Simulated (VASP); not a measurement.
Runs of VASP 6.6.1 on ZrB2. The structure is that of space group P6/mmm (No. 191), or close to it. The cells are those of the table. 

```csv
task,level,cell,k mesh,cutoff (eV),grid for exact exchange (PRECFOCK),second try,share of exact exchange,screening parameter,gap on the mesh (eV),pressure (GPa)
single point,r2SCAN,"a = 3.147, b = 3.147, c = 3.528 Å, angles 90.0, 90.0, 120.0°, 3 atoms",10 × 10 × 8,520,-,-,-,-,none,5.1
single point,r2SCAN,"a = 3.166, b = 3.166, c = 3.555 Å, angles 90.0, 90.0, 120.0°, 3 atoms",10 × 10 × 8,520,-,-,-,-,none,0.1
single point,r2SCAN,"a = 3.066, b = 3.066, c = 3.424 Å, angles 90.0, 90.0, 120.0°, 3 atoms",10 × 10 × 8,520,-,-,-,-,none,30.2
single point,r2SCAN,"a = 3.096, b = 3.096, c = 3.461 Å, angles 90.0, 90.0, 120.0°, 3 atoms",10 × 10 × 8,520,-,-,-,-,none,(a)
relaxation of cell and atoms,r2SCAN,"relaxed to 5 GPa from a = 3.170, b = 3.170, c = 3.533 Å, angles 90.0, 90.0, 120.0°, 3 atoms",10 × 10 × 8,600,-,-,-,-,none,5.1
relaxation of cell and atoms,r2SCAN,"relaxed to 2 GPa from a = 3.170, b = 3.170, c = 3.533 Å, angles 90.0, 90.0, 120.0°, 3 atoms",10 × 10 × 8,600,-,-,-,-,none,2.0
relaxation of cell and atoms,r2SCAN,"relaxed from a = 3.170, b = 3.170, c = 3.533 Å, angles 90.0, 90.0, 120.0°, 3 atoms",10 × 10 × 8,600,-,-,-,-,none,0.0
single point,r2SCAN,"a = 3.128, b = 3.128, c = 3.504 Å, angles 90.0, 90.0, 120.0°, 3 atoms",10 × 10 × 8,520,-,-,-,-,none,(b)
single point,r2SCAN,"a = 3.158, b = 3.158, c = 3.544 Å, angles 90.0, 90.0, 120.0°, 3 atoms",10 × 10 × 8,520,-,-,-,-,none,2.1
single point,HSE06,"a = 3.170, b = 3.170, c = 3.533 Å, angles 90.0, 90.0, 120.0°, 3 atoms",6 × 6 × 6,520,Normal,timeout,0.25,0.2079 1/Å,none,-2.0
```

Alike in all rows: potentials or basis VASP PAW PBE potentials, release 64 (Zr_sv, B); no spin polarisation; smearing fermi-dirac 0.05 eV.

Q: Estimate the missing entries.

A: (a) 20.2; (b) 10.1.

Caveats: some runs use coarse meshes; the PAW data sets were made with another functional, which shifts forces and pressure a little; the cell stands under pressure (at least some runs); the cell is relaxed towards a set pressure, so the run minimises the enthalpy, not the energy (at least some runs).

A k mesh can miss the band edges, and the runs leave out spin-orbit coupling on Zr.

A gap of «none» marks levels without a gap at the run's occupations.

Wall-clock times with 3 atoms in the input: r2SCAN single point (6 runs), 1.8 to 2.7 min each on one MPI rank of Intel Xeon Platinum 8375C (Ice Lake); HSE06 single point, 7 min on 8 MPI ranks of AMD EPYC 7R43 (Zen 3); r2SCAN cell relaxation (3 runs), 9.4 to 12 min each on one MPI rank of Intel Xeon Platinum 8375C (Ice Lake). Launch command of the longest: `mpirun -np 1 vasp_std > vasp.out`. The times give a sense of scale, and aren't a controlled comparison. The hosts were shared, so the times are rough.
